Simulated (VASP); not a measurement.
# LaYN2 (P4/nmm) in VASP: further runs, part 2 of 2

VASP 6.6.1. Earlier steps stand in the parts before.

## 5. Relaxation of cell and atoms, PBE

This run uses another cell than the first one, of 15.24 Å³/atom, 0.921 times its volume.

The input, INCAR:

```
SYSTEM = LaYN2
PREC = Accurate
ENCUT = 600
EDIFF = 1E-7
ISMEAR = 0
SIGMA = 0.1
LREAL = .FALSE.
LASPH = .TRUE.
NELM = 80
ALGO = Normal
ISIF = 3
LWAVE = .FALSE.
LCHARG = .FALSE.
GGA = PE
IBRION = 2
NSW = 90
EDIFFG = -0.04
```

The input, KPOINTS:

```
regular mesh
0
G
  4 4 2
  0 0 0
```

The input, POSCAR:

```
LaYN2
1.0
    3.8428161700      0.0000000000      0.0000000000
    0.0000000000      3.8428161700      0.0000000000
    0.0000000000      0.0000000000      8.2556602300
La Y N
2 2 4
Direct
    0.5000000000      0.0000000000      0.6543309100
    0.0000000000      0.5000000000      0.3456690900
    0.5000000000      0.5000000000      0.0000000000
    0.0000000000      0.0000000000      0.0000000000
    0.0000000000      0.5000000000      0.8501318700
    0.5000000000      0.0000000000      0.3467038900
    0.5000000000      0.0000000000      0.1498681300
    0.0000000000      0.5000000000      0.6532961100
```

Potentials or basis: VASP PAW PBE potentials, release 64 (La, Y_sv, N).

Run with:

```sh
$ cat potpaw_PBE.64/La/POTCAR potpaw_PBE.64/Y_sv/POTCAR potpaw_PBE.64/N/POTCAR > POTCAR
$ mpirun -np 1 vasp_std > vasp.out
```

OUTCAR:

```text
SYSTEM = LaYN2
   PREC = Accurate
   ENCUT = 600
   EDIFF = 1E-7
   ISMEAR = 0
   LREAL = .FALSE.
   LASPH = .TRUE.
   NELM = 80
   ISIF = 3
   GGA = PE
   IBRION = 2
   NSW = 90
   EDIFFG = -0.04

 ion  position               nearest neighbor table
   1  0.500  0.000  0.654-   6 2.54   8 2.72   8 2.72   8 2.72   8 2.72   3 3.44   4 3.44   4 3.44
                             3 3.44
   2  0.000  0.500  0.346-   8 2.54   6 2.72   6 2.72   6 2.72   6 2.72   3 3.44   3 3.44   4 3.44
                             4 3.44
   3  0.500  0.500  0.000-   5 2.29   7 2.29   7 2.29   5 2.29   4 2.72   4 2.72   4 2.72   4 2.72
                             2 3.44   1 3.44   2 3.44   1 3.44
   4  0.000  0.000  0.000-   5 2.29   7 2.29   5 2.29   7 2.29   3 2.72   3 2.72   3 2.72   3 2.72
                             1 3.44   2 3.44   2 3.44   1 3.44
   5  0.000  0.500  0.850-   8 1.63   4 2.29   3 2.29   4 2.29   3 2.29
   6  0.500  0.000  0.347-   7 1.63   1 2.54   2 2.72   2 2.72   2 2.72   2 2.72
   7  0.500  0.000  0.150-   6 1.63   4 2.29   3 2.29   3 2.29   4 2.29
   8  0.000  0.500  0.653-   5 1.63   2 2.54   1 2.72   1 2.72   1 2.72   1 2.72

  LATTYP: Found a simple tetragonal cell.
 ALAT       =     3.8428161700
 C/A-ratio  =     2.1483359767

  Lattice vectors:

 A1 = (   3.8428161700,   0.0000000000,   0.0000000000)
 A2 = (   0.0000000000,   3.8428161700,   0.0000000000)
 A3 = (   0.0000000000,   0.0000000000,   8.2556602300)

[... 180 lines left out ...]

  FORCE on cell =-STRESS in cart. coord.  units (eV):
  Direction    XX          YY          ZZ          XY          YZ          ZX
  --------------------------------------------------------------------------------------
  -------------------------------------------------------------------------------------
  Total       12.6853508     12.6853508     10.7656290      0.0000000      0.0000000      0.0000000
  in kB      166.7101474    166.7101474    141.4812737      0.0000000      0.0000000      0.0000000
  external PRESSURE =     158.3005228 kB  Pullay stress =       0.0000000 kB
[... 107 lines left out ...]
  FREE ENERGIE OF THE ION-ELECTRON SYSTEM (eV)
  ---------------------------------------------------
  free  energy   TOTEN  =       -58.3352397518 eV

  energy  without entropy=      -58.2939899590  energy(sigma->0) =      -58.31461486

[... ionic steps 4 to 13 ...]

--------------------------------------- Ionic step       14  -------------------------------------------

 number of electron      63.9999998 magnetization

------------------------ aborting loop because EDIFF is reached ----------------------------------------
[... 79 lines left out ...]
--------------------------------------- Ionic step       16  -------------------------------------------

 number of electron      63.9999998 magnetization

 Free energy of the ion-electron system (eV)
  ---------------------------------------------------
  ext. energy  EPLUGINS =         0.00000000
  ---------------------------------------------------
  free energy    TOTEN  =       -59.10546252 eV

  energy without entropy =      -59.05901302  energy(sigma->0) =      -59.08223777

 E-fermi :   7.8369     XC(G=0): -10.9332

 val. band max:        7.8178407612   @ k =   0.5000   0.0000   0.0000
 cond. band min:       7.8463255353   @ k =   0.5000   0.2500   0.5000
 fundamental gap:      0.0284847741
 Fermi energy:         7.8368525451

 k-point     1 :       0.0000    0.0000    0.0000
  band No.  band energies     occupation
      1     -34.6314      2.00000
      2     -33.8716      2.00000
      3     -24.8173      2.00000
      4     -24.6436      2.00000
      5     -15.4896      2.00000
      6     -15.4896      2.00000
[... 516 lines left out ...]
  FREE ENERGIE OF THE ION-ELECTRON SYSTEM (eV)
  ---------------------------------------------------
  free  energy   TOTEN  =       -59.1054625227 eV

  energy  without entropy=      -59.0590130229  energy(sigma->0) =      -59.08223777

 reached required accuracy - stopping structural energy minimisation
```

OSZICAR:

```text
N       E                     dE             d eps       ncg     rms          rms(c)
DAV:   1     0.831791436764E+03    0.83179E+03   -0.28947E+04   928   0.276E+03
DAV:   2     0.142190046367E+03   -0.68960E+03   -0.65850E+03  1176   0.518E+02
DAV:   3    -0.250757364881E+02   -0.16727E+03   -0.16314E+03  1512   0.255E+02
[... 259 lines left out ...]
DAV:   6    -0.591054598531E+02   -0.20614E-05   -0.10883E-05  1616   0.153E-02    0.118E-02
DAV:   7    -0.591054618349E+02   -0.19817E-05   -0.38284E-06  1640   0.138E-02    0.318E-03
DAV:   8    -0.591054622826E+02   -0.44771E-06   -0.10475E-06  1482   0.609E-03    0.171E-03
DAV:   9    -0.591054624776E+02   -0.19499E-06   -0.11688E-07   622   0.393E-03    0.576E-04
DAV:  10    -0.591054625227E+02   -0.45116E-07   -0.48915E-08   558   0.384E-03
  16 F= -.59105463E+02 E0= -.59082238E+02  d E =-.390324E-03
```

CONTCAR:

```text
LaYN2
   1.00000000000000
     3.9155490355967881   -0.0000000000000000   -0.0000000000000000
    -0.0000000000000000    3.9155490355967881    0.0000000000000000
    -0.0000000000000000    0.0000000000000000    8.6456598652112557
  La              Y               N
     2     2     4
Direct
     0.5000000000000000    0.0000000000000000    0.6428777952735295
     0.0000000000000000    0.5000000000000000    0.3571222047264705
     0.5000000000000000    0.5000000000000000    0.0000000000000000
     0.0000000000000000    0.0000000000000000    0.0000000000000000
     0.0000000000000000    0.5000000000000000    0.7998541487714860
     0.5000000000000000    0.0000000000000000    0.3684174219058076
     0.5000000000000000    0.0000000000000000    0.2001458512285139
     1.0000000000000000    0.5000000000000000    0.6315825780941923

  0.00000000E+00  0.00000000E+00  0.00000000E+00
  0.00000000E+00  0.00000000E+00  0.00000000E+00
  0.00000000E+00  0.00000000E+00  0.00000000E+00
  0.00000000E+00  0.00000000E+00  0.00000000E+00
  0.00000000E+00  0.00000000E+00  0.00000000E+00
  0.00000000E+00  0.00000000E+00  0.00000000E+00
  0.00000000E+00  0.00000000E+00  0.00000000E+00
  0.00000000E+00  0.00000000E+00  0.00000000E+00
```

Wall time 29 min (1 thread of Intel Xeon 6975P-C, shared host); peak memory 0.33 GiB.

What came out:

- Free energy: -59.1055 eV
- Relaxed volume: 16.57 Å³/atom
- Relaxed cell: a = 3.916 Å, b = 3.916 Å, c = 8.646 Å, α = 90.00°, β = 90.00°, γ = 90.00°
- Space group after relaxing (to 0.05 Å): P4/nmm (No. 129)
- Energy gained by relaxing: 248.5 meV/atom
- Ionic steps: 16
- Pressure after relaxing: 0.0 GPa
- Largest force after relaxing: 0.020 eV/Å
- Band gap on the k mesh: zero (band 32 reaches 7.85 eV, above the bottom of band 33 at 6.76 eV)

Forces in eV/Å, atoms in the order of the input:
```
La   0.000  0.000 -0.001
La   0.000  0.000  0.001
Y    0.000  0.000  0.000
Y    0.000  0.000  0.000
N    0.000  0.000  0.004
N    0.000  0.000 -0.020
N    0.000  0.000 -0.004
N    0.000  0.000  0.020
```

Step by step:
```tsv
step	energy change (eV)	largest force (eV/Å)	pressure (GPa)	volume (Å³)
1	0.0000	3.3882	15.83	121.91
2	-1.0045	1.1369	-8.99	150.45
3	-1.2176	1.5863	-3.68	140.74
4	-1.6298	0.8284	-1.63	137.50
5	-1.7108	1.3653	0.72	135.48
6	-1.8483	0.5939	0.85	134.73
7	-1.8488	0.5131	0.81	134.78
8	-1.8830	0.5119	-1.56	136.46
9	-1.8832	0.4789	-1.38	136.32
10	-1.9211	0.4077	-0.98	135.12
11	-1.9616	0.4187	0.13	132.45
12	-1.9805	0.1482	0.21	132.13
13	-1.9844	0.1452	0.29	131.90
14	-1.9874	0.0747	-0.04	132.55
15	-1.9874	0.0723	-0.07	132.63
16	-1.9878	0.0198	0.01	132.55
```

Final structure:
```
La Y N
1.0
     3.91555    0.00000    0.00000
     0.00000    3.91555    0.00000
     0.00000    0.00000    8.64566
La Y N
2 2 4
Direct
  0.50000 0.00000 0.64288
  0.00000 0.50000 0.35712
  0.50000 0.50000 0.00000
  0.00000 0.00000 0.00000
  0.00000 0.50000 0.79985
  0.50000 0.00000 0.36842
  0.50000 0.00000 0.20015
  0.00000 0.50000 0.63158
```

Caveat: the k points lie up to 0.40 Å⁻¹ apart in the final cell; spin-orbit coupling is left out, which moves the levels of the heavy elements.

## 6. The runs side by side

| task | cell | k mesh | cutoff (eV) | gap on the mesh (eV) | pressure (GPa) | relaxed volume (Å³/atom) | largest force (eV/Å) |
| --- | --- | --- | --- | --- | --- | --- | --- |
| single point | a = 3.925, b = 3.925, c = 8.590 Å, 8 atoms | 10 × 10 × 6 | 520 | none | -0.1 | - | 0.10 |
| relaxation of cell and atoms | relaxed from a = 3.916, b = 3.916, c = 8.639 Å, 8 atoms | 10 × 10 × 6 | 600 | none | 0.0 | 16.50 | 0.01 |
| single point | a = 3.916, b = 3.916, c = 8.639 Å, 8 atoms | 4 × 4 × 2 | 520 | none | 0.2 | - | 0.10 |
| relaxation of cell and atoms | relaxed from a = 3.843, b = 3.843, c = 8.256 Å, 8 atoms | 4 × 4 × 2 | 600 | none | 0.0 | 16.57 | 0.02 |

Alike in all rows: level PBE; potentials or basis VASP PAW PBE potentials, release 64 (La, Y_sv, N); no spin polarisation; smearing gaussian 0.1 eV.

Caveats: some runs use coarse meshes; spin-orbit coupling is left out, which moves the levels of the heavy elements.

Total energies depend on the potentials used, so only differences within one code and one set of settings carry meaning.
